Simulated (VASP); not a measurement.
# FePt: single point with PBE

The system is FePt.

```xyz
4
Lattice="3.0593 0.0000 3.0593 0.0000 3.0593 3.0593 0.0000 0.0000 6.1186" Properties=species:S:1:pos:R:3 pbc="T T T"
Fe    0.0000    0.0000    0.0000
Fe    0.0000    0.0000    3.0593
Pt    1.5296    1.5296    7.6482
Pt    1.5296    1.5296    4.5889
```

```yaml
Program: VASP 6.6.1
Task: single point
Functional: PBE
Potentials_or_basis: VASP PAW PBE potentials, release 64 (Fe, Pt)
Cutoff: 520 eV
k_mesh: 14 × 14 × 7
Occupations: gaussian, width 0.1 eV
Spin: collinear spin, antiferromagnetic start
Starting_moments: "[3.0, -3.0, 0.0, 0.0] μB"
```

The pressure is -1.3 GPa, the band gap on the k mesh is zero (filled and empty bands overlap) and the net moment is 0.00 μB per cell. The site moments are Fe +3.03, -3.03; Pt +0.00 μB and the valence electrons inside the program's atomic spheres are Fe 6.93; Pt 9.33.

Levels at points of the mesh, in eV from the Fermi level:
Spin up:
```csv
k point,band 15,band 16,band 17,band 18,band 19,band 20,band 21,band 22
"(0.00, 0.00, 0.00)",-0.81,-0.81,0.24,0.24,0.24,0.82,0.82,5.94
"(0.50, 0.00, 0.00)",-1.89,-0.88,-0.38,-0.34,-0.34,-0.05,0.30,0.77
```
Spin down:
| k point | band 14 | band 15 | band 16 | band 17 | band 18 | band 19 | band 20 | band 21 | band 22 | band 23 |
| --- | --- | --- | --- | --- | --- | --- | --- | --- | --- | --- |
| (0.00, 0.00, 0.00) | -2.38 | -0.81 | -0.81 | 0.24 | 0.24 | 0.24 | 0.82 | 0.82 | 5.94 | 6.69 |
| (0.50, 0.00, 0.00) | -2.03 | -1.89 | -0.88 | -0.38 | -0.34 | -0.34 | -0.05 | 0.30 | 0.77 | 0.77 |

Wall time 6.4 min on 1 thread of AMD EPYC 7R13 Processor (Zen 3), with other jobs on the host, peak memory 0.33 GiB.

Caveat: the antiferromagnetic order is the one typed at the start, and another may lie lower; spin-orbit coupling is left out, which moves the levels of the heavy elements.
